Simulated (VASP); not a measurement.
A run of VASP 6.6.1:

INCAR

```
SYSTEM = NaHg2
PREC = Accurate ; ENCUT = 400
EDIFF = 1E-6 ; ISMEAR = -1
SIGMA = 0.1 ; LREAL = .False.
LASPH = .True. ; NELM = 120
ALGO = Normal ; ISIF = 2
LWAVE = .False. ; LCHARG = .True.
GGA = PS ; LELF = .True.
LVHAR = .True. ; NBANDS = 40
GGA_COMPAT = .False.
```

KPOINTS

```
regular mesh
0
Gamma
  2 2 2
  0 0 0
```

File POSCAR:

```
NaHg2
1.0
    5.0290000000      0.0000000000      0.0000000000
   -2.5145000000      4.3552417556      0.0000000000
    0.0000000000      0.0000000000      6.4608000000
Na Hg
2 4
Direct
    0.0005899155     -0.0069084569     -0.0135456909
    0.0091848183     -0.0125951676      0.4873464586
    0.3345731590      0.6564280838      0.2507847325
    0.6585269574      0.3374313258      0.2486182826
    0.3329775145      0.6692264548      0.7515044577
    0.6664866883      0.3369073595      0.7474532566
```

Potentials or basis: VASP PAW PBE potentials, release 64 (Na_pv, Hg).

The run is started by

```sh
$ cat potpaw_PBE.64/Na_pv/POTCAR potpaw_PBE.64/Hg/POTCAR > POTCAR
$ mpirun -np 1 vasp_std > vasp.out
```

Hardware: 1 thread of Intel(R) Xeon(R) Platinum 8375C CPU @ 2.90GHz (Ice Lake) (shared host).

Task: How long does it take, and how much memory?

Result: Wall time 25 s on 1 thread of Intel(R) Xeon(R) Platinum 8375C CPU @ 2.90GHz (Ice Lake), with other jobs on the host, peak memory 0.22 GiB. Counts: scf iterations 12, k points 8.
